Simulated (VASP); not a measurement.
# KMgF3 (Pm-3m) in VASP: a series of runs, part 2 of 2

VASP 6.6.1. The steps go on from the part before.

## Step 3: Single point, r2SCAN

This run uses another cell than the first one, of 12.61 Å³/atom.

POSCAR

```
KMgF3
1.0
    3.9802355502      0.0000000000      0.0000000000
    0.0000000000      3.9802355502      0.0000000000
    0.0000000000      0.0000000000      3.9802355502
K Mg F
1 1 3
Direct
    0.5000000000      0.5000000000      0.5000000000
    0.0000000000      0.0000000000      0.0000000000
    0.5000000000      0.0000000000      0.0000000000
    0.0000000000      0.5000000000      0.0000000000
    0.0000000000      0.0000000000      0.5000000000
```

INCAR.step1

```
ALGO = Normal
EDIFF = 1E-4
ENCUT = 520
GGA = PE
ISMEAR = -1
LASPH = T
LCHARG = F
LREAL = F
LWAVE = T
NBANDS = 24
NELM = 60
PREC = Accurate
SIGMA = 0.02
```

INCAR.step2

```
ALGO = Normal
EDIFF = 1E-6
ENCUT = 520
ISIF = 2
ISMEAR = -1
ISTART = 1
LASPH = T
LCHARG = F
LMIXTAU = T
LREAL = F
LWAVE = F
METAGGA = R2SCAN
NBANDS = 24
NELM = 60
PREC = Accurate
SIGMA = 0.02
```

KPOINTS

```
k-points
0
Gamma
  6 6 6
```

Potentials or basis: VASP PAW PBE potentials, release 64 (K_sv, Mg, F).

Command:

```console
$ cat potpaw_PBE.64/K_sv/POTCAR potpaw_PBE.64/Mg/POTCAR potpaw_PBE.64/F/POTCAR > POTCAR
$ cp INCAR.step1 INCAR
$ mpirun -np 1 vasp_std > vasp.out
$ cp INCAR.step2 INCAR
$ mpirun -np 1 vasp_std > vasp.out
```

OUTCAR:

```text
EDIFF = 1E-6
   ENCUT = 520
   ISIF = 2
   ISMEAR = -1
   ISTART = 1
   LASPH = T
   LREAL = F
   METAGGA = R2SCAN
   NELM = 60
   PREC = Accurate

 ion  position               nearest neighbor table
   1  0.500  0.500  0.500-   3 2.81   4 2.81   5 2.81   3 2.81   4 2.81   3 2.81   5 2.81   3 2.81
                             4 2.81   5 2.81   4 2.81   5 2.81   2 3.45   2 3.45   2 3.45   2 3.45
   2  0.000  0.000  0.000-   3 1.99   4 1.99   5 1.99   5 1.99   4 1.99   3 1.99   1 3.45   1 3.45
                             1 3.45   1 3.45   1 3.45   1 3.45   1 3.45   1 3.45
   3  0.500  0.000  0.000-   2 1.99   2 1.99   1 2.81   1 2.81   1 2.81   1 2.81
   4  0.000  0.500  0.000-   2 1.99   2 1.99   1 2.81   1 2.81   1 2.81   1 2.81
   5  0.000  0.000  0.500-   2 1.99   2 1.99   1 2.81   1 2.81   1 2.81   1 2.81

  LATTYP: Found a simple cubic cell.
 ALAT       =     3.9802355502

  Lattice vectors:

 A1 = (   3.9802355502,   0.0000000000,   0.0000000000)
 A2 = (   0.0000000000,   3.9802355502,   0.0000000000)
 A3 = (   0.0000000000,   0.0000000000,   3.9802355502)

Analysis of symmetry for initial positions (statically):
[... 177 lines left out ...]
 cond. band min:       6.0863293269   @ k =   0.0000   0.0000   0.0000
 fundamental gap:      8.2817550659
 Fermi energy:        -1.7485205804

 k-point     1 :       0.0000    0.0000    0.0000
  band No.  band energies     occupation
      1     -28.7861      2.00000
      2     -23.4472      2.00000
      3     -22.8114      2.00000
      4     -22.8114      2.00000
      5     -11.5135      2.00000
      6     -11.5135      2.00000
[... 529 lines left out ...]
     23      14.0705      0.00000
     24      14.0705      0.00000

------------------------ aborting loop because EDIFF is reached ----------------------------------------

  FORCE on cell =-STRESS in cart. coord.  units (eV):
  Direction    XX          YY          ZZ          XY          YZ          ZX
  --------------------------------------------------------------------------------------
  -------------------------------------------------------------------------------------
  Total       -0.2310269     -0.2310269     -0.2310269      0.0000000     -0.0000000      0.0000000
  in kB       -5.8701171     -5.8701171     -5.8701171      0.0000000     -0.0000000      0.0000000
  external PRESSURE =      -5.8701171 kB  Pullay stress =       0.0000000 kB

 VOLUME and BASIS-vectors are now :
 -----------------------------------------------------------------------------
  energy-cutoff  :      520.00
  volume of cell :       63.06
      direct lattice vectors                 reciprocal lattice vectors
     3.980235550  0.000000000  0.000000000     0.251241412  0.000000000  0.000000000
     0.000000000  3.980235550  0.000000000     0.000000000  0.251241412  0.000000000
     0.000000000  0.000000000  3.980235550     0.000000000  0.000000000  0.251241412

 POSITION                                       TOTAL-FORCE (eV/Angst)
 -----------------------------------------------------------------------------------
      1.99012      1.99012      1.99012         0.000000      0.000000      0.000000
      0.00000      0.00000      0.00000         0.000000      0.000000      0.000000
      1.99012      0.00000      0.00000         0.000000      0.000000      0.000000
      0.00000      1.99012      0.00000         0.000000      0.000000      0.000000
      0.00000      0.00000      1.99012         0.000000      0.000000      0.000000
 -----------------------------------------------------------------------------------
    total drift:                                0.000000     -0.000000      0.000000

  FREE ENERGIE OF THE ION-ELECTRON SYSTEM (eV)
  ---------------------------------------------------
  free  energy   TOTEN  =       -37.4156940686 eV

  energy  without entropy=      -37.4156940686  energy(sigma->0) =      -37.41569407
```

OUTCAR.step1:

```text
EDIFF = 1E-4
   ENCUT = 520
   GGA = PE
   ISMEAR = -1
   LASPH = T
[... 766 lines left out ...]
      0.00000      0.00000      0.00000         0.000000      0.000000      0.000000
      1.99012      0.00000      0.00000         0.000000      0.000000      0.000000
      0.00000      1.99012      0.00000         0.000000      0.000000      0.000000
      0.00000      0.00000      1.99012         0.000000      0.000000      0.000000
 -----------------------------------------------------------------------------------
    total drift:                                0.000000     -0.000000      0.000000

  FREE ENERGIE OF THE ION-ELECTRON SYSTEM (eV)
  ---------------------------------------------------
  free  energy   TOTEN  =       -24.4080742394 eV

  energy  without entropy=      -24.4080742394  energy(sigma->0) =      -24.40807424
```

OSZICAR.step1:

```text
N       E                     dE             d eps       ncg     rms          rms(c)
DAV:   1     0.217413839406E+03    0.21741E+03   -0.17454E+04  1000   0.128E+03
DAV:   2    -0.148691524538E+02   -0.23228E+03   -0.22590E+03  1224   0.340E+02
DAV:   3    -0.260814128114E+02   -0.11212E+02   -0.11153E+02  1352   0.692E+01
DAV:   4    -0.266144040249E+02   -0.53299E+00   -0.53293E+00  1296   0.902E+00
DAV:   5    -0.266169983338E+02   -0.25943E-02   -0.25943E-02  1280   0.718E-01    0.902E+00
DAV:   6    -0.244049580087E+02    0.22120E+01   -0.71486E+00  1136   0.191E+01    0.406E+00
DAV:   7    -0.244081457157E+02   -0.31877E-02   -0.32472E-01  1112   0.296E+00    0.240E+00
DAV:   8    -0.244085792004E+02   -0.43348E-03   -0.74426E-02  1176   0.244E+00    0.333E-01
DAV:   9    -0.244077997941E+02    0.77941E-03   -0.17346E-02  1192   0.908E-01    0.152E-01
DAV:  10    -0.244080713663E+02   -0.27157E-03   -0.10498E-03  1152   0.215E-01    0.897E-02
DAV:  11    -0.244080742394E+02   -0.28731E-05   -0.39503E-05   840   0.556E-02
   1 F= -.24408074E+02 E0= -.24408074E+02  d E =-.437194E-12
```

It took 1.8 min on 1 thread of Intel Xeon Platinum 8259CL at 2.50GHz (Skylake/Cascade Lake), shared host; peak memory 0.18 GiB.

What came out:

| Item | Value |
| --- | --- |
| Free energy | -37.4157 eV |
| Pressure | -0.6 GPa |
| Band gap on the k mesh | 8.28 eV (least direct gap 8.60 eV) |

Levels at points of the mesh, in eV from the valence-band top:
| k point | band 13 | band 14 | band 15 | band 16 | band 17 | band 18 | band 19 | band 20 |
| --- | --- | --- | --- | --- | --- | --- | --- | --- |
| (0.00, 0.00, 0.00) | -0.64 | -0.32 | -0.32 | -0.32 | 8.28 | 10.84 | 10.84 | 13.18 |
| (0.50, 0.00, 0.00) | -0.87 | -0.87 | -0.53 | -0.53 | 11.04 | 11.52 | 11.91 | 13.79 |
| (0.50, 0.50, 0.00) | -1.04 | -0.90 | -0.90 | -0.02 | 11.90 | 12.57 | 13.70 | 13.70 |
| (0.50, 0.50, 0.50) | -1.12 | 0.00 | 0.00 | 0.00 | 11.39 | 11.39 | 11.39 | 15.03 |

Caveat: the PAW data sets were made with another functional, which shifts forces and pressure a little.
